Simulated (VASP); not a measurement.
# Mo (Fd-3m) in VASP: relaxation of cell and atoms with PBEsol

Aim: the relaxation of cell and atoms of Mo with PBEsol.

All numbers are computed with VASP 6.6.1; they aren't measurements. Logs are shortened: lines on timing, memory, paths and dates and some standing lists are left out, and cuts for length are marked.

## Step 1: The cell of the first run

It takes space group Fd-3m (No. 227, cubic). Conventional cell: a = 5.607 Å, b = 5.607 Å, c = 5.607 Å, α = 90.00°, β = 90.00°, γ = 90.00°. Within 3.2 Å of Mo (site symmetry -43m) lie 4 Mo at 2.43 Å.

This isn't the form of Mo at room conditions, which is bcc.

## Step 2: Relaxation of cell and atoms, PBEsol

Contents of INCAR:

```
SYSTEM = Mo
PREC = Accurate ; ENCUT = 600
EDIFF = 1E-6 ; ISMEAR = 0
SIGMA = 0.1 ; LREAL = .False.
LASPH = .True. ; NELM = 60
ALGO = Fast ; ISIF = 3
LWAVE = .False. ; LCHARG = .False.
GGA = PS ; IBRION = 2
NSW = 100 ; EDIFFG = -0.01
```

Contents of KPOINTS:

```
Automatic mesh
0
Gamma
  14 14 14
  0 0 0
```

Contents of POSCAR:

```
Mo
1.0
    0.0000000000      2.8037150085      2.8037150085
    2.8037150085      0.0000000000      2.8037150085
    2.8037150085      2.8037150085      0.0000000000
Mo
2
Direct
    0.0000000000      0.0000000000      0.0000000000
    0.2500000000      0.2500000000      0.2500000000
```

Potentials or basis: VASP PAW PBE potentials, release 64 (Mo_sv).

Launch:

```bash
cat potpaw_PBE.64/Mo_sv/POTCAR > POTCAR
mpirun -np 1 vasp_std > vasp.out
```

OUTCAR:

```text
SYSTEM = Mo
   PREC = Accurate
   ENCUT = 600
   EDIFF = 1E-6
   ISMEAR = 0
   LREAL = .False.
   LASPH = .True.
   NELM = 60
   ISIF = 3
   GGA = PS
   IBRION = 2
   NSW = 100
   EDIFFG = -0.01

 ion  position               nearest neighbor table
   1  0.000  0.000  0.000-   2 2.43   2 2.43   2 2.43   2 2.43
   2  0.250  0.250  0.250-   1 2.43   1 2.43   1 2.43   1 2.43

  LATTYP: Found a face centered cubic cell.
 ALAT       =     5.6074300170

  Lattice vectors:

 A1 = (   0.0000000000,   2.8037150085,   2.8037150085)
 A2 = (   2.8037150085,   0.0000000000,   2.8037150085)
 A3 = (   2.8037150085,   2.8037150085,   0.0000000000)

Analysis of symmetry for initial positions (statically):
=====================================================================
 Subroutine PRICEL returns:
 Original cell was already a primitive cell.

 Routine SETGRP: Setting up the symmetry group for a
 face centered cubic supercell.

 Subroutine GETGRP returns: Found 48 space group operations
 (whereof 24 operations were pure point group operations)
 out of a pool of 48 trial point group operations.

The static configuration has the point symmetry T_d .
 The point group associated with its full space group is O_h .

Analysis of symmetry for dynamics (positions and initial velocities):
=====================================================================
 Subroutine PRICEL returns:
 Original cell was already a primitive cell.

 Routine SETGRP: Setting up the symmetry group for a
 face centered cubic supercell.

 Subroutine GETGRP returns: Found 48 space group operations
 (whereof 24 operations were pure point group operations)
 out of a pool of 48 trial point group operations.

The dynamic configuration has the point symmetry T_d .
 The point group associated with its full space group is O_h .

 Subroutine INISYM returns: Found 48 space group operations
 (whereof 24 operations are pure point group operations),
 and found     1 'primitive' translations

----------------------------------------------------------------------------------------

                                     Primitive cell

  volume of cell :      44.0790

  direct lattice vectors                    reciprocal lattice vectors
     0.000000000  2.803715009  2.803715009    -0.178334816  0.178334816  0.178334816
     2.803715009  0.000000000  2.803715009     0.178334816 -0.178334816  0.178334816
     2.803715009  2.803715009  0.000000000     0.178334816  0.178334816 -0.178334816

  length of vectors
     3.965051790  3.965051790  3.965051790     0.308884962  0.308884962  0.308884962

  position of ions in fractional coordinates (direct lattice)
     0.000000000  0.000000000  0.000000000
     0.250000000  0.250000000  0.250000000

  ion indices of the primitive-cell ions
   primitive index   ion index
                 1           1
                 2           2

----------------------------------------------------------------------------------------

 KPOINTS: Automatic mesh

Automatic generation of k-mesh.
 Grid dimensions read from file:
 generate k-points for:   14   14   14

 Generating k-lattice:

  Cartesian coordinates                     Fractional coordinates (reciprocal lattice)
    -0.012738201  0.012738201  0.012738201     0.071428571  0.000000000  0.000000000
     0.012738201 -0.012738201  0.012738201     0.000000000  0.071428571  0.000000000
     0.012738201  0.012738201 -0.012738201     0.000000000  0.000000000  0.071428571

  Length of vectors
     0.022063212  0.022063212  0.022063212

  Shift w.r.t. Gamma in fractional coordinates (k-lattice)
     0.000000000  0.000000000  0.000000000

 Subroutine IBZKPT returns following result:
 ===========================================

 Found    104 irreducible k-points:

 Following reciprocal coordinates:
            Coordinates               Weight
  0.000000  0.000000  0.000000      1.000000
  0.071429  0.000000  0.000000      8.000000
  0.142857  0.000000  0.000000      8.000000
  0.214286  0.000000  0.000000      8.000000
  0.285714  0.000000  0.000000      8.000000
  0.357143  0.000000  0.000000      8.000000
[... 16 lines left out ...]
  0.214286  0.142857  0.000000     24.000000
  0.285714  0.142857  0.000000     24.000000
 [... further k-points ...]
   k-points           NKPTS =    104   k-points in BZ     NKDIM =    104   number of bands    NBANDS=     18
   number of dos      NEDOS =    301   number of ions     NIONS =      2
   total plane-waves  NPLWV =  32768
   dimension x,y,z NGX =    32 NGY =   32 NGZ =   32
   dimension x,y,z NGXF=    64 NGYF=   64 NGZF=   64
   ions per type =               2
   NGX,Y,Z   is equivalent  to a cutoff of  13.42, 13.42, 13.42 a.u.
   NGXF,Y,Z  is equivalent  to a cutoff of  26.83, 26.83, 26.83 a.u.
 SYSTEM =  Mo
   PREC   = accura    normal or accurate (medium, high low for compatibility)
   ISTART =      0    job   : 0-new  1-cont  2-samecut
   ICHARG =      2    charge: 1-file 2-atom 10-const
   ISPIN  =      1    spin polarized calculation?
   LNONCOLLINEAR =      F non collinear calculations
   LSORBIT =      F    spin-orbit coupling
   LASPH  =      T    aspherical Exc in radial PAW
   ENCUT  =  600.0 eV  44.10 Ry    6.64 a.u.   7.92  7.92  7.92*2*pi/ulx,y,z
   NELM   =     60;   NELMIN=  2; NELMDL= -5     # of ELM steps
   EDIFF  = 0.1E-05   stopping-criterion for ELM
   LREAL  =      F    real-space projection
   EDIFFG = -.1E-01   stopping-criterion for IOM
   NSW    =    100    number of steps for IOM
   IBRION =      2    ionic relax: 0-MD 1-quasi-New 2-CG
   NFREE  =      1    steps in history (QN), initial steepest desc. (CG)
   ISIF   =      3    stress and relaxation
   ISYM   =      2    0-nonsym 1-usesym 2-fastsym
   POTIM  = 0.5000    time-step for ionic-motion
   TEBEG  =    0.0;   TEEND  =   0.0 temperature during run
   PSTRESS=    0.0 pullay stress
   NELECT =      28.0000    total number of electrons
   NUPDOWN=      -1.0000    fix difference up-down
   EMIN   =  10.00;   EMAX   =-10.00  energy-range for DOS
   EFERMI =   0.00;   METHOD = LEGACY
   ISMEAR =     0;   SIGMA  =   0.10  broadening in eV -4-tet -1-fermi 0-gaus
   EFERMI_NEDOS =   21; number of points for ismear=-14 and -15
   IALGO  =     68    algorithm
   IMIX   =      4    mixing-type and parameters
     AMIX     =   0.40;   BMIX     =  1.00
     AMIX_MAG =   1.60;   BMIX_MAG =  1.00
  volume/ion in A,a.u.               =      22.04       148.73
  Fermi-wavevector in a.u.,A,eV,Ry     =   1.407290  2.659393 26.945869  1.980466
  Thomas-Fermi vector in A             =   2.529564
   LORBIT       =      0    0 simple, 1 ext, 2 COOP (PROOUT), +10 PAW based schemes
   GGA     = PS    functional components
   LHFCALC =     F    Hartree Fock is set to
   AEXX    =    0.0000 exact exchange contribution
   IVDW    =     0    specifies the selected vdW correction
   LEPSILON=     F    determine dielectric tensor
   LRPA    =     F    only Hartree local field effects (RPA)
 conjugate gradient relaxation of ions
 non-spin polarized calculation
 RMM-DIIS sequential band-by-band and
 Gauss-broadening in eV      SIGMA  =   0.10
  energy-cutoff  :      600.00
  volume of cell :       44.08
 maximum number of plane-waves:      1486
   NGX = 15   NGY = 15   NGZ = 15

--------------------------------------- Ionic step        1  -------------------------------------------

 number of electron      28.0000002 magnetization

 Free energy of the ion-electron system (eV)
  ---------------------------------------------------
  ext. energy  EPLUGINS =         0.00000000
  ---------------------------------------------------
  free energy    TOTEN  =       -18.79683564 eV

  energy without entropy =      -18.78433263  energy(sigma->0) =      -18.79058413

------------------------ aborting loop because EDIFF is reached ----------------------------------------

  FORCE on cell =-STRESS in cart. coord.  units (eV):
  Direction    XX          YY          ZZ          XY          YZ          ZX
  --------------------------------------------------------------------------------------
  -------------------------------------------------------------------------------------
  Total        0.1894540      0.1894540      0.1894540      0.0000000     -0.0000000      0.0000000
  in kB        6.8862488      6.8862488      6.8862488      0.0000000     -0.0000000      0.0000000
  external PRESSURE =       6.8862488 kB  Pullay stress =       0.0000000 kB
[... 57 lines left out ...]
  energy  without entropy=      -18.7835619288  energy(sigma->0) =      -18.78985266

--------------------------------------- Ionic step        3  -------------------------------------------

 number of electron      28.0000002 magnetization

 Free energy of the ion-electron system (eV)
  ---------------------------------------------------
  ext. energy  EPLUGINS =         0.00000000
  ---------------------------------------------------
  free energy    TOTEN  =       -18.79729404 eV

  energy without entropy =      -18.78474702  energy(sigma->0) =      -18.79102053

 E-fermi :   7.1731     XC(G=0): -11.2028

 val. band max:        7.1665543656   @ k =   0.2857   0.0000   0.0000
 cond. band min:       7.1760978394   @ k =  -0.4286   0.3571   0.0000
 fundamental gap:      0.0095434738
 Fermi energy:         7.1730805837

 k-point     1 :       0.0000    0.0000    0.0000
  band No.  band energies     occupation
      1     -53.2450      2.00000
      2     -52.4689      2.00000
      3     -27.6925      2.00000
      4     -27.6925      2.00000
      5     -27.6925      2.00000
      6     -26.4733      2.00000
[... 10 lines left out ...]
     17       8.5122      0.00000
     18      11.7247      0.00000
[... 466 lines left out ...]
      2     -52.5717      2.00000
      3     -27.8264      2.00000
      4     -27.8200      2.00000
      5     -27.5820      2.00000
      6     -26.5855      2.00000
[... 10 lines left out ...]
     17       8.9714      0.00000
     18      10.7964      0.00000

 [... further k-points ...]

------------------------ aborting loop because EDIFF is reached ----------------------------------------

  FORCE on cell =-STRESS in cart. coord.  units (eV):
  Direction    XX          YY          ZZ          XY          YZ          ZX
  --------------------------------------------------------------------------------------
  -------------------------------------------------------------------------------------
  Total        0.0043588      0.0043588      0.0043588      0.0000000     -0.0000000      0.0000000
  in kB        0.1576266      0.1576266      0.1576266      0.0000000     -0.0000000      0.0000000
  external PRESSURE =       0.1576266 kB  Pullay stress =       0.0000000 kB
[... 17 lines left out ...]
  FREE ENERGIE OF THE ION-ELECTRON SYSTEM (eV)
  ---------------------------------------------------
  free  energy   TOTEN  =       -18.7972940370 eV

  energy  without entropy=      -18.7847470237  energy(sigma->0) =      -18.79102053

 reached required accuracy - stopping structural energy minimisation
```

Wall time 3.9 min (1 thread of Oxide Virtual Turin-like, shared host); peak memory 0.21 GiB.

Results:

```yaml
Free_energy: -18.7973 eV
Relaxed_volume: 22.15 Å³/atom
Relaxed_cell: a = 3.972 Å, b = 3.972 Å, c = 3.972 Å, α = 60.00°, β = 60.00°, γ = 60.00°
Space_group_after_relaxing_to_0.1_Å: Fd-3m (No. 227)
Energy_gained_by_relaxing: 0.2 meV/atom
Ionic_steps: 3
Pressure_after_relaxing: 0.0 GPa
Band_gap_on_the_k_mesh: zero (bands 14 and 15 overlap by 0.58 eV)
```

Step by step:
| step | energy change (eV) | largest force (eV/Å) | pressure (GPa) | volume (Å³) |
| --- | --- | --- | --- | --- |
| 1 | 0.0000 | 0.0000 | 0.69 | 44.08 |
| 2 | 0.0007 | 0.0000 | -0.93 | 44.69 |
| 3 | -0.0005 | 0.0000 | 0.02 | 44.30 |

Final structure:
```cif
data_structure
_symmetry_space_group_name_H-M 'P 1'
_symmetry_Int_Tables_number 1
_cell_length_a 3.9718
_cell_length_b 3.9718
_cell_length_c 3.9718
_cell_angle_alpha 60.000
_cell_angle_beta 60.000
_cell_angle_gamma 60.000
_cell_volume 44.30
loop_
_atom_site_label
_atom_site_type_symbol
_atom_site_fract_x
_atom_site_fract_y
_atom_site_fract_z
_atom_site_occupancy
Mo1 Mo 0.00000 0.00000 0.00000 1
Mo2 Mo 0.25000 0.25000 0.25000 1
```

Levels at points of the mesh, in eV from the Fermi level:
```csv
k point,band 11,band 12,band 13,band 14,band 15,band 16,band 17,band 18
"(0.00, 0.00, 0.00)",-2.37,-1.39,-1.39,-1.39,1.34,1.34,1.34,4.55
"(0.50, 0.00, 0.00)",-2.11,-2.11,-1.68,-1.68,0.37,2.37,2.37,3.79
"(0.50, 0.50, 0.00)",-1.63,-1.63,0.03,0.03,0.54,0.54,4.11,4.11
```

Caveat: the PAW data sets were made with another functional, which shifts forces and pressure a little.
